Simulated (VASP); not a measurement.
Wanted: the native input for a VASP 6.6.1 run.

- Task: single point
- Functional: PBE
- Potentials or basis: VASP PAW PBE potentials, release 64 (Ag, Gd, O)
- Cutoff: 520 eV
- k mesh: 7 × 7 × 7
- Occupations: gaussian, width 0.05 eV
- Spin: collinear spin, ferromagnetic start
- Starting moments: [-0.01, 3.26, -0.02, -0.02] μB
- Hubbard terms: Gd f U = 3.0 eV
- Dipole correction: no
- Further INCAR settings: ALGO = Normal; EDIFF = 1e-06; NBANDS = 32

The structure of GdAgO2 lies in POSCAR:

```
GdAgO2
1.0
    1.6984692100      0.9806116600      6.1660913600
   -1.6984692100      0.9806116600      6.1660913600
    0.0000000000     -1.9612233100      6.1660913600
Ag Gd O
1 1 2
Direct
    0.5000000000      0.5000000000      0.5000000000
    0.0000000000      0.0000000000      0.0000000000
    0.2667000000      0.2667000000      0.2667000000
    0.7333000000      0.7333000000      0.7333000000
```

One way to write it, as run:

INCAR

```
ALGO = Normal
EDIFF = 1E-6
ENCUT = 520
GGA = PE
ISIF = 2
ISMEAR = 0
ISPIN = 2
LASPH = T
LCHARG = T
LDAU = T
LDAUJ = 0 0 0
LDAUL = -1 3 -1
LDAUPRINT = 1
LDAUTYPE = 2
LDAUU = 0 3 0
LELF = T
LMAXMIX = 6
LORBIT = 11
LREAL = F
LVHAR = T
LWAVE = F
MAGMOM = -0.01 3.26 -0.02 -0.02
NBANDS = 32
NELM = 150
PREC = Accurate
SIGMA = 0.05
```

KPOINTS

```
k-points
0
Gamma
  7 7 7
```

Potentials or basis: VASP PAW PBE potentials, release 64 (Ag, Gd, O).

Launch:

```bash
$ cat potpaw_PBE.64/Ag/POTCAR potpaw_PBE.64/Gd/POTCAR potpaw_PBE.64/O/POTCAR > POTCAR
$ mpirun -np 1 vasp_std > vasp.out
```

Results of the run:

| Quantity | Value |
| --- | --- |
| Pressure | 1.9 GPa |
| Largest force | 0.200 eV/Å |
| Band gap on the k mesh | 0.92 eV (least direct gap 1.43 eV) |
| Net moment | 7.00 μB per cell |
| Site moments | Ag +0.00; Gd +6.81; O -0.01 μB |
| Valence electrons inside the program's atomic spheres | Ag 9.64; Gd 15.24; O 4.97 |

Caveat: the stress differs along the axes, from -7 to 7 GPa; spin-orbit coupling is left out, which moves the levels of the heavy elements; a cell with one magnetic atom can't hold antiferromagnetic order, which such compounds often take.

Run time: 27 min on 1 thread of Oxide Virtual Turin-like Processor, on a shared host, peak memory 0.48 GiB.
